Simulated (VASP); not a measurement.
Ti: relaxation of cell and atoms with LDA

The system is Ti.

```
Ti
1.0
     0.00000    2.00470    2.00470
     2.00470    0.00000    2.00470
     2.00470    2.00470    0.00000
Ti
1
Direct
  0.00000 0.00000 0.00000
```

This isn't the form of Ti at room conditions, which is hcp.

* Program: VASP 6.6.1
* Task: relaxation of cell and atoms
* Functional: LDA
* Potentials or basis: VASP PAW LDA potentials, release 64 (Ti_sv)
* Cutoff: 500 eV
* k mesh: 17 × 17 × 17
* Occupations: fermi-dirac, width 0.05 eV
* Spin: no spin polarisation
* Dipole correction: no
* Further INCAR settings: ALGO = Normal; EDIFF = 1e-07; IBRION = 2; EDIFFG = -0.005; NSW = 60; ISIF = 3

```yaml
Relaxed_volume: 15.99 Å³/atom
Relaxed_cell: a = 2.828 Å, b = 2.828 Å, c = 2.828 Å, α = 60.00°, β = 60.00°, γ = 60.00°
Space_group_after_relaxing_to_0.1_Å: Fm-3m (No. 225)
Energy_gained_by_relaxing: 0.3 meV/atom
Ionic_steps: 3
Pressure_after_relaxing: 0.0 GPa
Band_gap_on_the_k_mesh: zero (bands 6 and 7 overlap by 1.39 eV)
```

The path:
```csv
step,energy change (eV),largest force (eV/Å),pressure (GPa),volume (Å³)
1,0.0000,0.0000,-0.92,16.11
2,-0.0001,0.0000,0.71,15.90
3,-0.0003,0.0000,0.00,15.99
```

Final structure:
```
Ti
1.0
     0.00000    1.99971    1.99971
     1.99971    0.00000    1.99971
     1.99971    1.99971    0.00000
Ti
1
Direct
  0.00000 0.00000 0.00000
```

Levels at points of the mesh, in eV from the Fermi level:
```tsv
k point	band 4	band 5	band 6	band 7	band 8	band 9
(0.00, 0.00, 0.00)	-32.02	-6.21	0.88	0.88	0.88	2.68
```

It took 42 s on 1 thread of Intel Xeon 8481C, with other jobs on the host, peak memory 0.15 GiB.
